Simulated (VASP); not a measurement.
# Ti36B (a cell with a defect) in VASP: single point with PBE

Aim: the single point of Ti36B (a cell with a defect) with PBE.

All numbers are computed with VASP 6.6.1; they aren't measurements. Logs are shortened: lines on timing, memory, paths and dates and some standing lists are left out, and cuts for length are marked.

## Step 1: The cell of the first run

The cell holds a defect, 37 atoms: a = 8.818 Å, b = 8.818 Å, c = 9.297 Å, α = 90.00°, β = 90.00°, γ = 120.00°.

## Step 2: Single point, PBE

Input file INCAR:

```
ALGO = Normal
EDIFF = 1E-6
ENCUT = 420
GGA = PE
GGA_COMPAT = F
ISIF = 2
ISMEAR = 1
LASPH = T
LCHARG = F
LREAL = Auto
LWAVE = F
NBANDS = 242
NELM = 120
PREC = Accurate
SIGMA = 0.1
```

Input file KPOINTS:

```
k-points
0
Gamma
  1 1 1
```

Input file POSCAR:

```
Ti36B
1.0
    8.8180724700      0.0000000900      0.0000000000
   -4.4090363100      7.6366747300      0.0000000000
    0.0000000000      0.0000000000      9.2970418700
Ti B
36 1
Direct
    0.1042377481      0.2112463929      0.1179498829
    0.2116650807      0.1047217551      0.3849538434
    0.1049958004      0.2231366466      0.6312245424
    0.2229384870      0.1051766650      0.8722162504
    0.1157355082      0.5520986737      0.1286955589
    0.2198729173      0.4480333524      0.3897362248
    0.1081319679      0.5596929477      0.6304033134
    0.2271419389      0.4405443598      0.8754953580
    0.1136278602      0.8832675514      0.1252347807
    0.2192775691      0.7789052422      0.3768227624
    0.1070792777      0.8886816881      0.6282091747
    0.2267302096      0.7743198694      0.8784965276
    0.4477811352      0.2200300548      0.1142672062
    0.5521629306      0.1156397230      0.3750415507
    0.4405489386      0.2273171271      0.6279120909
    0.5591435102      0.1084681460      0.8730358660
    0.4565336131      0.5635874397      0.1179797849
    0.5631362674      0.4561798260      0.3849557795
    0.4447325212      0.5628918491      0.6312356212
    0.5624190868      0.4446745566      0.8722406668
    0.4483624602      0.8892028533      0.1265309995
    0.5540367031      0.7846743723      0.3780390633
    0.4405747320      0.8933813736      0.6249216774
    0.5605190182      0.7796126141      0.8751357812
    0.7785989176      0.2194183973      0.1265653115
    0.8831739370      0.1137835447      0.3780409994
    0.7744998674      0.2273315274      0.6249092003
    0.8879980629      0.1070846866      0.8751355661
    0.7845722228      0.5541854379      0.1252765144
    0.8889759497      0.4485717987      0.3768393269
    0.7791889534      0.5607927640      0.6282253088
    0.8932529266      0.4408380661      0.8784911496
    0.7793854699      0.8883604671      0.1278010809
    0.8883307091      0.7795521127      0.3756498087
    0.7752952704      0.8925154169      0.6258616538
    0.8921572705      0.7754999563      0.8774617899
    0.3333901701      0.3344625849      0.2515732458
```

Potentials or basis: VASP PAW PBE potentials, release 64 (Ti_sv, B).

The run is started by

```console
$ cat potpaw_PBE.64/Ti_sv/POTCAR potpaw_PBE.64/B/POTCAR > POTCAR
$ mpirun -np 1 vasp_gam > vasp.out
```

OUTCAR:

```text
EDIFF = 1E-6
   ENCUT = 420
   GGA = PE
   ISIF = 2
   ISMEAR = 1
   LASPH = T
   LREAL = Auto
   NELM = 120
   PREC = Accurate

 ion  position               nearest neighbor table
   1  0.104  0.211  0.118-  37 2.15  28 2.80   8 2.86  33 2.86   4 2.86  25 2.91
   2  0.212  0.105  0.385-  37 2.15  11 2.80  15 2.86  34 2.86   3 2.86  10 2.91
   3  0.105  0.223  0.631-  28 2.81   8 2.82   6 2.83   2 2.86   4 2.87  26 2.90  35 2.91
   4  0.223  0.105  0.872-  11 2.81  15 2.82  13 2.83   1 2.86   3 2.87   9 2.90  36 2.91
   5  0.116  0.552  0.129-  12 2.88  32 2.88  30 2.89  10 2.89   6 2.90   8 2.91
   6  0.220  0.448  0.390-  37 2.16   7 2.81  19 2.83   3 2.83   5 2.90
   7  0.108  0.560  0.630-   6 2.81  12 2.83  32 2.83  30 2.89  10 2.89  31 2.91  11 2.91   8 2.92

   8  0.227  0.441  0.875-   3 2.82  19 2.82   1 2.86  17 2.86   5 2.91   7 2.92
   9  0.114  0.883  0.125-  10 2.84  12 2.85  36 2.86  34 2.90   4 2.90  29 2.90
  10  0.219  0.779  0.377-   9 2.84  23 2.86   5 2.89  11 2.89   7 2.89   2 2.91  21 2.91  30 2.91

  11  0.107  0.889  0.628-   2 2.80   4 2.81  36 2.84  34 2.88  10 2.89  31 2.89   7 2.91  23 2.92

  12  0.227  0.774  0.878-   7 2.83   9 2.85  21 2.86  23 2.87   5 2.88  24 2.92
  13  0.448  0.220  0.114-  37 2.16  16 2.82  20 2.83   4 2.83  14 2.90
  14  0.552  0.116  0.375-  23 2.88  27 2.88  25 2.89  21 2.89  13 2.90  15 2.90
  15  0.441  0.227  0.628-  20 2.82   4 2.82  18 2.86   2 2.86  14 2.90  16 2.91
  16  0.559  0.108  0.873-  13 2.82  23 2.83  27 2.83  21 2.89  25 2.89  24 2.91  28 2.91  15 2.91

  17  0.457  0.564  0.118-  37 2.15  24 2.80   8 2.86  33 2.86  20 2.86  21 2.91
  18  0.563  0.456  0.385-  37 2.15  31 2.80  15 2.86  34 2.86  19 2.86  30 2.91
  19  0.445  0.563  0.631-  24 2.81   8 2.82   6 2.83  18 2.86  20 2.88  22 2.90  35 2.91
  20  0.562  0.445  0.872-  31 2.81  15 2.82  13 2.83  17 2.86  19 2.88  29 2.90  36 2.91
  21  0.448  0.889  0.127-  22 2.84  12 2.86  24 2.89  14 2.89  16 2.89  17 2.91  10 2.91  25 2.91

  22  0.554  0.785  0.378-  21 2.84  23 2.85  35 2.86  33 2.89  19 2.90  26 2.90
  23  0.441  0.893  0.625-  16 2.83  22 2.85  10 2.86  12 2.87  14 2.88  11 2.92
  24  0.561  0.780  0.875-  17 2.80  19 2.81  35 2.84  33 2.88  21 2.89  28 2.89  16 2.91  12 2.92

  25  0.779  0.219  0.127-  26 2.84  32 2.86  28 2.89  14 2.89  16 2.89   1 2.91  30 2.91  21 2.91

  26  0.883  0.114  0.378-  25 2.84  27 2.85  35 2.86  33 2.90   3 2.90  22 2.90
  27  0.774  0.227  0.625-  16 2.83  26 2.85  30 2.86  32 2.87  14 2.88  31 2.92
  28  0.888  0.107  0.875-   1 2.80   3 2.81  35 2.84  33 2.88  25 2.89  24 2.89  16 2.91  32 2.92

  29  0.785  0.554  0.125-  30 2.84  32 2.85  36 2.86  34 2.90  20 2.90   9 2.90
  30  0.889  0.449  0.377-  29 2.84  27 2.86   5 2.89  31 2.89   7 2.89  18 2.91  25 2.91  10 2.91

  31  0.779  0.561  0.628-  18 2.80  20 2.81  36 2.84  34 2.88  30 2.89  11 2.89   7 2.91  27 2.92

  32  0.893  0.441  0.878-   7 2.83  29 2.85  25 2.86  27 2.87   5 2.88  28 2.92
  33  0.779  0.888  0.128-  34 2.84  17 2.86   1 2.86  28 2.88  24 2.88  22 2.89  26 2.90  36 2.90

  34  0.888  0.780  0.376-  33 2.84   2 2.86  18 2.86  11 2.88  31 2.88   9 2.90  29 2.90  35 2.90

  35  0.775  0.893  0.626-  28 2.84  24 2.84  22 2.86  26 2.86  34 2.90  19 2.91   3 2.91
  36  0.892  0.775  0.877-  31 2.84  11 2.84  29 2.86   9 2.86  33 2.90   4 2.91  20 2.91
  37  0.333  0.334  0.252-  17 2.15   1 2.15   2 2.15  18 2.15   6 2.16  13 2.16

  LATTYP: Found a hexagonal cell.
 ALAT       =     8.8180724700
 C/A-ratio  =     1.0543167911

  Lattice vectors:

 A1 = (   8.8180724700,   0.0000000900,   0.0000000000)
 A2 = (  -4.4090363100,   7.6366747300,   0.0000000000)
 A3 = (   0.0000000000,   0.0000000000,   9.2970418700)

Analysis of symmetry for initial positions (statically):
=====================================================================
 Subroutine PRICEL returns:
 Original cell was already a primitive cell.

 Routine SETGRP: Setting up the symmetry group for a
 hexagonal supercell.

 Subroutine GETGRP returns: Found  1 space group operations
 (whereof  1 operations were pure point group operations)
 out of a pool of 24 trial point group operations.

The static configuration has the point symmetry C_1 .

Analysis of symmetry for dynamics (positions and initial velocities):
=====================================================================
 Subroutine PRICEL returns:
 Original cell was already a primitive cell.

 Routine SETGRP: Setting up the symmetry group for a
 hexagonal supercell.

 Subroutine GETGRP returns: Found  1 space group operations
 (whereof  1 operations were pure point group operations)
 out of a pool of 24 trial point group operations.

The dynamic configuration has the point symmetry C_1 .

 Subroutine INISYM returns: Found  1 space group operations
 (whereof  1 operations are pure point group operations),
 and found     1 'primitive' translations

----------------------------------------------------------------------------------------

                                     Primitive cell

  volume of cell :     626.0698

  direct lattice vectors                    reciprocal lattice vectors
     8.818072470  0.000000090  0.000000000     0.113403467  0.065473524  0.000000000
    -4.409036310  7.636674730  0.000000000    -0.000000001  0.130947046  0.000000000
     0.000000000  0.000000000  9.297041870     0.000000000  0.000000000  0.107561095

  length of vectors
     8.818072470  8.818072472  9.297041870     0.130947046  0.130947046  0.107561095

  position of ions in fractional coordinates (direct lattice)
     0.104237748  0.211246393  0.117949883
     0.211665081  0.104721755  0.384953843
     0.104995800  0.223136647  0.631224542
     0.222938487  0.105176665  0.872216250
     0.115735508  0.552098674  0.128695559
     0.219872917  0.448033352  0.389736225
[... 29 lines left out ...]
     0.892157271  0.775499956  0.877461790
     0.333390170  0.334462585  0.251573246

  ion indices of the primitive-cell ions
   primitive index   ion index
                 1           1
                 2           2
                 3           3
                 4           4
                 5           5
                 6           6
[... 29 lines left out ...]
                36          36
                37          37

----------------------------------------------------------------------------------------

 KPOINTS: k-points

Automatic generation of k-mesh.
 Grid dimensions read from file:
 generate k-points for:    1    1    1

 Generating k-lattice:

  Cartesian coordinates                     Fractional coordinates (reciprocal lattice)
     0.113403467  0.065473524  0.000000000     1.000000000  0.000000000  0.000000000
    -0.000000001  0.130947046  0.000000000     0.000000000  1.000000000  0.000000000
     0.000000000  0.000000000  0.107561095     0.000000000  0.000000000  1.000000000

  Length of vectors
     0.130947046  0.130947046  0.107561095

  Shift w.r.t. Gamma in fractional coordinates (k-lattice)
     0.000000000  0.000000000  0.000000000

 Subroutine IBZKPT returns following result:
 ===========================================

 Found      1 irreducible k-points:

 Following reciprocal coordinates:
            Coordinates               Weight
  0.000000  0.000000  0.000000      1.000000
   k-points           NKPTS =      1   k-points in BZ     NKDIM =      1   number of bands    NBANDS=    242
   number of dos      NEDOS =    301   number of ions     NIONS =     37
   total plane-waves  NPLWV = 230400
   dimension x,y,z NGX =    60 NGY =   60 NGZ =   64
   dimension x,y,z NGXF=   120 NGYF=  120 NGZF=  128
   ions per type =              36   1
   NGX,Y,Z   is equivalent  to a cutoff of  11.31, 11.31, 11.44 a.u.
   NGXF,Y,Z  is equivalent  to a cutoff of  22.62, 22.62, 22.89 a.u.
 SYSTEM =  unknown system
   PREC   = accura    normal or accurate (medium, high low for compatibility)
   ISTART =      0    job   : 0-new  1-cont  2-samecut
   ICHARG =      2    charge: 1-file 2-atom 10-const
   ISPIN  =      1    spin polarized calculation?
   LNONCOLLINEAR =      F non collinear calculations
   LSORBIT =      F    spin-orbit coupling
   LASPH  =      T    aspherical Exc in radial PAW
   ENCUT  =  420.0 eV  30.87 Ry    5.56 a.u.  14.74 14.74 15.54*2*pi/ulx,y,z
   NELM   =    120;   NELMIN=  2; NELMDL= -5     # of ELM steps
   EDIFF  = 0.1E-05   stopping-criterion for ELM
   LREAL  =      T    real-space projection
   EDIFFG = 0.1E-04   stopping-criterion for IOM
   NSW    =      0    number of steps for IOM
[... 5 lines left out ...]
   TEBEG  =    0.0;   TEEND  =   0.0 temperature during run
   PSTRESS=    0.0 pullay stress
   NELECT =     435.0000    total number of electrons
   NUPDOWN=      -1.0000    fix difference up-down
   EMIN   =  10.00;   EMAX   =-10.00  energy-range for DOS
   EFERMI =   0.00;   METHOD = LEGACY
   ISMEAR =     1;   SIGMA  =   0.10  broadening in eV -4-tet -1-fermi 0-gaus
   EFERMI_NEDOS =   21; number of points for ismear=-14 and -15
   IALGO  =     38    algorithm
   IMIX   =      4    mixing-type and parameters
     AMIX     =   0.40;   BMIX     =  1.00
     AMIX_MAG =   1.60;   BMIX_MAG =  1.00
  volume/ion in A,a.u.               =      16.92       114.19
  Fermi-wavevector in a.u.,A,eV,Ry     =   1.449986  2.740075 28.605678  2.102458
  Thomas-Fermi vector in A             =   2.567649
   LORBIT       =      0    0 simple, 1 ext, 2 COOP (PROOUT), +10 PAW based schemes
   GGA     = PE    functional components
   LHFCALC =     F    Hartree Fock is set to
   AEXX    =    0.0000 exact exchange contribution
   IVDW    =     0    specifies the selected vdW correction
   LEPSILON=     F    determine dielectric tensor
   LRPA    =     F    only Hartree local field effects (RPA)
 non-spin polarized calculation
 Methfessel and Paxton  Order N= 1 SIGMA  =   0.10
  energy-cutoff  :      420.00
  volume of cell :      626.07
 maximum number of plane-waves:      6103
 NGX is ok and might be reduce to    60

 number of electron     435.0000020 magnetization

 Free energy of the ion-electron system (eV)
  ---------------------------------------------------
  ext. energy  EPLUGINS =         0.00000000
  ---------------------------------------------------
  free energy    TOTEN  =      -289.77837685 eV

  energy without entropy =     -289.79193867  energy(sigma->0) =     -289.78289746

 E-fermi :   8.2800     XC(G=0): -11.5444

 val. band max:        8.2746857726   @ k =   0.0000   0.0000   0.0000
 cond. band min:       8.3941926937   @ k =   0.0000   0.0000   0.0000
 fundamental gap:      0.1195069211
 Fermi energy:         8.2799653043

 k-point     1 :       0.0000    0.0000    0.0000
  band No.  band energies     occupation
      1     -48.4480      2.00000
      2     -48.4201      2.00000
      3     -48.3988      2.00000
      4     -48.3720      2.00000
      5     -48.3707      2.00000
      6     -48.3694      2.00000
[... 221 lines left out ...]
    228       8.9365     -0.00000
    229       8.9487     -0.00000
 [bands above 229 left out]

------------------------ aborting loop because EDIFF is reached ----------------------------------------

  FORCE on cell =-STRESS in cart. coord.  units (eV):
  Direction    XX          YY          ZZ          XY          YZ          ZX
  --------------------------------------------------------------------------------------
  -------------------------------------------------------------------------------------
  Total        0.5476654      3.1810589     -4.1400145      2.2107563      0.7813824     -1.3643573
  in kB        1.4015324      8.1406588    -10.5947253      5.6575541      1.9996384     -3.4915315
  external PRESSURE =      -0.3508447 kB  Pullay stress =       0.0000000 kB

 VOLUME and BASIS-vectors are now :
 -----------------------------------------------------------------------------
  energy-cutoff  :      420.00
  volume of cell :      626.07
      direct lattice vectors                 reciprocal lattice vectors
     8.818072470  0.000000090  0.000000000     0.113403467  0.065473524  0.000000000
    -4.409036310  7.636674730  0.000000000    -0.000000001  0.130947046  0.000000000
     0.000000000  0.000000000  9.297041870     0.000000000  0.000000000  0.107561095

 POSITION                                       TOTAL-FORCE (eV/Angst)
 -----------------------------------------------------------------------------------
     -0.01222      1.61322      1.09658        -0.008686     -0.002955     -0.005365
      1.40476      0.79973      3.57893        -0.008660     -0.019287      0.013361
     -0.05796      1.70402      5.86852         0.000564     -0.000614     -0.001792
      1.50216      0.80320      8.10903        -0.000440     -0.008821     -0.002857
     -1.41366      4.21620      1.19649        -0.001069     -0.000337     -0.004203
     -0.03654      3.42149      3.62339        -0.020790      0.011659      0.020480
[... 29 lines left out ...]
      4.44790      5.92224      8.15780        -0.003294     -0.000224      0.001684
      1.46520      2.55418      2.33889         0.012312     -0.009442     -0.014015
 -----------------------------------------------------------------------------------
    total drift:                               -0.001484      0.003140     -0.003889

  FREE ENERGIE OF THE ION-ELECTRON SYSTEM (eV)
  ---------------------------------------------------
  free  energy   TOTEN  =      -289.7783768497 eV

  energy  without entropy=     -289.7919386721  energy(sigma->0) =     -289.78289746
```

Run time: 8.8 min. Hardware: 1 thread of Intel Xeon (Emerald Rapids), shared host; peak memory 0.53 GiB.

Results:

```yaml
Free_energy: -289.7784 eV
Pressure: 0.0 GPa
Largest_force: 0.031 eV/Å
Band_gap_on_the_k_mesh: zero (an odd number of electrons rules out a gap without spin polarisation)
```

Forces on the atoms (eV/Å):
```
Ti  -0.009 -0.003 -0.005
Ti  -0.009 -0.019  0.013
Ti   0.001 -0.001 -0.002
Ti   0.000 -0.009 -0.003
Ti  -0.001  0.000 -0.004
Ti  -0.021  0.012  0.020
Ti  -0.002  0.002  0.006
Ti  -0.009  0.004  0.000
Ti   0.003 -0.010  0.002
Ti   0.000  0.001  0.002
Ti   0.000 -0.007 -0.002
Ti   0.006  0.005  0.000
Ti  -0.003  0.001 -0.008
Ti   0.000  0.001 -0.006
Ti  -0.011  0.004 -0.004
Ti   0.005 -0.001  0.000
Ti  -0.001  0.009 -0.006
Ti   0.012  0.020  0.016
Ti  -0.001 -0.002 -0.003
Ti   0.008  0.008 -0.004
Ti   0.004  0.000  0.001
Ti   0.002 -0.005  0.002
Ti  -0.001  0.000  0.002
Ti   0.005 -0.002 -0.002
Ti   0.002 -0.004 -0.001
Ti   0.005  0.003  0.001
Ti  -0.001 -0.001  0.003
Ti   0.004  0.000 -0.002
Ti   0.008  0.002 -0.001
Ti  -0.001 -0.001  0.001
Ti   0.006  0.002 -0.002
Ti   0.000 -0.007  0.001
Ti  -0.004  0.004 -0.004
Ti  -0.002  0.000 -0.002
Ti  -0.004  0.005  0.003
Ti  -0.003  0.000  0.002
B    0.012 -0.009 -0.014
```

Caveat: the k points lie up to 0.82 Å⁻¹ apart, too coarse for converged energies and pressures of a metal.

The gap in the log of VASP goes by the Fermi energy; the results here count the filled bands.